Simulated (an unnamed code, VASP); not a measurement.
## In3B2H3 in VASP and in the unnamed code

```
In B H
1.0
     4.07080    0.00000    0.00000
    -2.03540    3.52542    0.00000
     0.00000    0.00000    9.37052
In B H
3 2 3
Direct
  0.00000 0.00000 0.84932
  0.00000 0.00000 0.15068
  0.00000 0.00000 0.50000
  0.33333 0.66667 0.50000
  0.66667 0.33333 0.50000
  0.50000 0.00000 0.00000
  0.00000 0.50000 0.00000
  0.50000 0.50000 0.00000
```

Alike in both runs: functional PBE; k mesh 4 × 4 × 2; occupations gaussian, width 0.15 eV; no spin polarisation.

The unnamed code relaxed the structure, and its values are those at the end. VASP's run is a single point on that final structure, the one shown.

|  | VASP | unnamed code |
| --- | --- | --- |
| version | VASP 6.6.1 | unnamed code |
| potentials or method | VASP PAW PBE potentials, release 64 (In_d, B, H) | scalar-relativistic, plane waves, PAW |
| plane-wave cutoff (eV) | 500 | 420 |
| valence electrons in the cell | 48 | 48 |

|  | VASP | unnamed code | unnamed code less VASP |
| --- | --- | --- | --- |
| gap on the k mesh at the Fermi level (eV) | none | none | - |
| pressure (GPa) | -0.2 | -0.1 | +0.06 |
| rms of the force components (eV/Å) | 0.008 | 0.007 | -0.0008 |

A gap of «none» marks a metal or a gap that the smearing closes. The functional is the same, so the differences come from potentials, cutoffs and numerics.

The k mesh is coarse, so the values compare programs but aren't converged.

How long it took:

|  | VASP | unnamed code |
| --- | --- | --- |
| wall time | not given | 19 s |
| run on | 1 core | 1 thread |
| processor | Intel Xeon 8259CL | Intel Xeon at 2.7 GHz |
| launch command | `mpirun -np 1 vasp_std > vasp.out` | `dft run input.yaml --threads 1 --pin off --max-ram 2560MiB --backend cpu --events-out ev --progress --plain --runs-dir out` |

Each time is that of a single run on a shared host, so it is rough. The unnamed code's time covers its whole relaxation, of 5 steps. The unnamed code was a development build.
